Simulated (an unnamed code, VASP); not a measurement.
Two plane-wave programs on CdTe

The input POSCAR:

```
CdTe
1.0
   -0.0218663674      3.2580887484      3.2580887484
    3.2580887484     -0.0218663674      3.2580887484
    3.2580887484      3.2580887484     -0.0218663674
Cd Te
1 1
Direct
   -0.0006879033     -0.0006879033     -0.0006879033
    0.2506879033      0.2506879033      0.2506879033
```

The input INCAR.step1:

```
PREC     = Accurate       # precision mode
ENCUT    = 520            # plane-wave cutoff, eV
EDIFF    = 1E-5           # SCF threshold, eV
ISMEAR   = 0              # smearing method
SIGMA    = 0.01           # smearing width, eV
LREAL    = F              # projectors in reciprocal space
LASPH    = T              # aspherical terms in the spheres
NELM     = 80             # most SCF steps
ALGO     = Normal         # electronic algorithm
ISIF     = 2              # what is computed and relaxed
LWAVE    = T              # write WAVECAR
LCHARG   = F              # write CHGCAR
NBANDS   = 16             # bands
GGA      = PE             # functional
```

The input INCAR.step2:

```
PREC     = Accurate       # precision mode
ENCUT    = 520            # plane-wave cutoff, eV
EDIFF    = 1E-6           # SCF threshold, eV
ISMEAR   = 0              # smearing method
SIGMA    = 0.01           # smearing width, eV
LREAL    = F              # projectors in reciprocal space
LASPH    = T              # aspherical terms in the spheres
NELM     = 80             # most SCF steps
ALGO     = Normal         # electronic algorithm
ISIF     = 2              # what is computed and relaxed
LWAVE    = F              # write WAVECAR
LCHARG   = F              # write CHGCAR
GGA      = PE             # functional
LHFCALC  = T              # exact exchange
HFSCREEN = 0.2079         # screening, 1/A
PRECFOCK = Normal       
NBANDS   = 16             # bands
ISTART   = 1
```

KPOINTS

```
regular mesh
0
Gamma
  4 4 4
```

Input for the unnamed code:

```yaml
crystal:
  lattice:
    - [-0.0218663674, 3.2580887484, 3.2580887484]
    - [3.2580887484, -0.0218663674, 3.2580887484]
    - [3.2580887484, 3.2580887484, -0.0218663674]
  atoms:
    - { symbol: Cd, position: [-0.0006879033, -0.0006879033, -0.0006879033] }
    - { symbol: Te, position: [0.2506879033, 0.2506879033, 0.2506879033] }
kpoints:
  mp_grid: { grid: [4, 4, 4] }
  band_path:
    path:
      - [0.0, 0.0, 0.0]
      - [-0.5, -0.5, 0.0]
      - [-0.375, -0.375, 0.25]
      - [-0.375, 0.0, 0.375]
      - [0.0, 0.0, 0.5]
      - [-0.5, -0.25, 0.25]
    npoints: 1
hamiltonian:
  xc: hse06
scf:
  occupations: { method: fixed }
  n_extra_bands: 4
output:
  forces: true
  stress: true
  eigenvalues: true
```

Change from the starting cell: shear_111 strain -1.0%.

Alike in both runs: task single point; functional HSE06; k mesh 4 × 4 × 4; no spin polarisation.

```csv
,VASP,unnamed code
version,VASP 6.6.1,unnamed code
potentials or method,"VASP PAW PBE potentials, release 64 (Cd, Te)","plane waves, PAW"
plane-wave cutoff (eV),520,420
occupations,"gaussian, width 0.01 eV",fixed
valence electrons in the cell,18,36
```

|  | VASP | unnamed code | unnamed code less VASP |
| --- | --- | --- | --- |
| gap on the k mesh at the Fermi level (eV) | 1.44 | 1.53 | +0.084 |
| pressure (GPa) | 0.6 | 0.7 | +0.03 |
| traceless stress, the component that is largest in VASP (GPa) | 0.13 | 0.13 | 0.000 |

VASP's potentials hold 18 valence electrons a cell and the unnamed code's 36, so a difference there can come from the potentials and not from the codes. The unnamed code's warnings: stress exchange threshold loose, stress scf threshold loose.

Neither program's run includes spin-orbit coupling.

Cost of the runs:

|  | unnamed code | VASP |
| --- | --- | --- |
| wall time | 11 s | not given |
| run on | 4 threads | 1 core |
| processor | Intel Xeon 6975P-C (Granite Rapids) | Intel Xeon Platinum 8259CL (Skylake/Cascade Lake) |
| launch command | `dft run input.yaml --threads 4 --pin off --max-ram 4608MiB --backend cpu --events-out ev --progress --plain --runs-dir out` | `mpirun -np 1 vasp_std > vasp.out` |

Each time is that of a single run on a host shared with other jobs, which can slow it. A run may also have computed things that aren't shown. The unnamed code was a development build.
